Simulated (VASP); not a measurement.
# B24N23 (a cell with a defect): single point with PBE

System: B24N23 (a cell with a defect).

```
CELL_PARAMETERS angstrom
0.00000 0.00000 8.36122
7.53641 -4.35115 0.00000
0.00000 8.70230 0.00000
ATOMIC_POSITIONS crystal
B 0.00000 0.16667 0.33323
B 0.00000 0.66664 0.33330
B 0.00000 0.49989 0.49989
B 0.00000 0.33330 0.66664
B 0.00000 0.16667 0.83344
B 0.00000 0.00003 0.50000
B 0.00000 0.83333 0.66669
B 0.00000 0.66669 0.83333
B 0.00000 0.50000 0.00003
B 0.00000 0.33323 0.16667
B 0.00000 0.00010 0.00010
B 0.00000 0.83344 0.16667
B 0.50000 0.01209 0.16667
B 0.50000 0.50135 0.16667
B 0.50000 0.32125 0.32125
B 0.50000 0.16667 0.50135
B 0.50000 0.00062 0.67037
B 0.50000 0.83642 0.33271
B 0.50000 0.66296 0.49692
B 0.50000 0.49692 0.66296
B 0.50000 0.33271 0.83642
B 0.50000 0.16667 0.01209
B 0.50000 0.83198 0.83198
B 0.50000 0.67037 0.00062
N 0.00000 0.99999 0.16667
N 0.00000 0.49999 0.16667
N 0.00000 0.33335 0.33335
N 0.00000 0.16667 0.49999
N 0.00000 0.00000 0.66667
N 0.00000 0.83334 0.33333
N 0.00000 0.66666 0.50000
N 0.00000 0.50000 0.66666
N 0.00000 0.33333 0.83334
N 0.00000 0.16667 0.99999
N 0.00000 0.83334 0.83334
N 0.00000 0.66667 0.00000
N 0.50000 0.66890 0.16667
N 0.50000 0.49311 0.32821
N 0.50000 0.32821 0.49311
N 0.50000 0.16667 0.66890
N 0.50000 0.00512 0.33156
N 0.50000 0.83333 0.50000
N 0.50000 0.66444 0.66444
N 0.50000 0.50000 0.83333
N 0.50000 0.33156 0.00512
N 0.50000 0.00177 0.84022
N 0.50000 0.84022 0.00177
```

This cell differs from its parent crystal: atoms taken out, then relaxed in part.

| Quantity | Value |
| --- | --- |
| Program | VASP 6.6.1 |
| Task | single point |
| Functional | PBE |
| Potentials or basis | VASP PAW PBE potentials, release 64 (B, N) |
| Cutoff | 520 eV |
| k mesh | 2 × 2 × 2 |
| Occupations | gaussian, width 0.01 eV |
| Spin | collinear spin |

```json
{
  "Pressure": "-2.9 GPa",
  "Largest force": "0.024 eV/Å",
  "Band gap on the k mesh": "0.07 eV",
  "Net moment": "1.00 μB per cell",
  "Site moments": "B -0.00, +0.00, +0.10, +0.03, +0.01 (each value once); N +0.00, -0.01, -0.00 (each value once) μB",
  "Valence electrons inside the program's atomic spheres": "B 2.15, 1.85, 2.17, 2.10 (each value once); N 4.01, 4.00, 3.98, 3.97 (each value once)"
}
```

Forces in eV/Å, atoms in the order of the input:
```
B    0.000  0.000  0.000
B    0.000  0.000  0.000
B    0.000  0.000  0.000
B    0.000  0.000  0.000
B    0.000  0.000  0.000
B    0.000  0.000  0.000
B    0.000  0.000  0.000
B    0.000  0.000  0.000
B    0.000  0.000  0.000
B    0.000  0.000  0.000
B    0.000  0.000  0.000
B    0.000  0.000  0.000
B    0.021 -0.012  0.000
B   -0.004  0.002  0.000
B   -0.021 -0.012  0.000
B    0.000 -0.004  0.000
B    0.000 -0.001  0.000
B   -0.001  0.000  0.000
B    0.001  0.000  0.000
B    0.001  0.000  0.000
B    0.000 -0.001  0.000
B    0.000  0.024  0.000
B    0.004  0.002  0.000
B   -0.001  0.000  0.000
N    0.000  0.000  0.000
N    0.000  0.000  0.000
N    0.000  0.000  0.000
N    0.000  0.000  0.000
N    0.000  0.000  0.000
N    0.000  0.000  0.000
N    0.000  0.000  0.000
N    0.000  0.000  0.000
N    0.000  0.000  0.000
N    0.000  0.000  0.000
N    0.000  0.000  0.000
N    0.000  0.000  0.000
N   -0.002  0.001  0.000
N    0.008  0.000  0.000
N    0.004  0.007  0.000
N    0.000 -0.002  0.000
N   -0.004  0.007  0.000
N    0.000  0.000  0.000
N    0.002  0.001  0.000
N    0.000  0.000  0.000
N    0.004 -0.007  0.000
N   -0.004 -0.007  0.000
N   -0.008  0.000  0.000
```

Stress tensor (GPa, compression positive):
```
-4.25  0.00  0.00
 0.00 -4.25  0.00
 0.00  0.00 -0.07
```

Levels at points of the mesh, in eV from the valence-band top:
Spin up:
| k point | band 91 | band 92 | band 93 | band 94 | band 95 | band 96 | band 97 | band 98 |
| --- | --- | --- | --- | --- | --- | --- | --- | --- |
| (0.00, 0.00, 0.00) | -3.09 | -2.93 | -2.93 | 0.00 | 1.35 | 1.35 | 1.42 | 1.42 |
| (0.50, 0.00, 0.00) | -3.09 | -2.93 | -2.93 | -0.06 | 1.37 | 1.37 | 1.43 | 1.43 |
| (0.00, 0.50, 0.00) | -3.63 | -3.45 | -3.45 | -0.50 | 1.19 | 1.31 | 1.61 | 1.62 |
| (0.50, 0.50, 0.00) | -3.60 | -3.47 | -3.46 | -0.56 | 1.28 | 1.34 | 1.65 | 1.66 |
Spin down:
```csv
k point,band 89,band 90,band 91,band 92,band 93,band 94,band 95,band 96,band 97,band 98
"(0.00, 0.00, 0.00)",-3.80,-3.43,-3.09,-2.93,-2.93,0.61,1.51,1.58,1.58,1.67
"(0.50, 0.00, 0.00)",-3.82,-3.44,-3.08,-2.92,-2.92,0.54,1.61,1.61,1.67,1.67
"(0.00, 0.50, 0.00)",-3.93,-3.82,-3.61,-3.45,-3.45,0.14,1.47,1.63,1.70,1.80
"(0.50, 0.50, 0.00)",-4.03,-3.86,-3.58,-3.47,-3.45,0.07,1.61,1.67,1.77,1.88
```

Wall time 12 min on 4 MPI ranks on Oxide Virtual Turin-like Processor, with other jobs on the host, peak memory 0.63 GiB a rank.

Caveat: the cell differs from its parent crystal (atoms taken out, then relaxed in part).
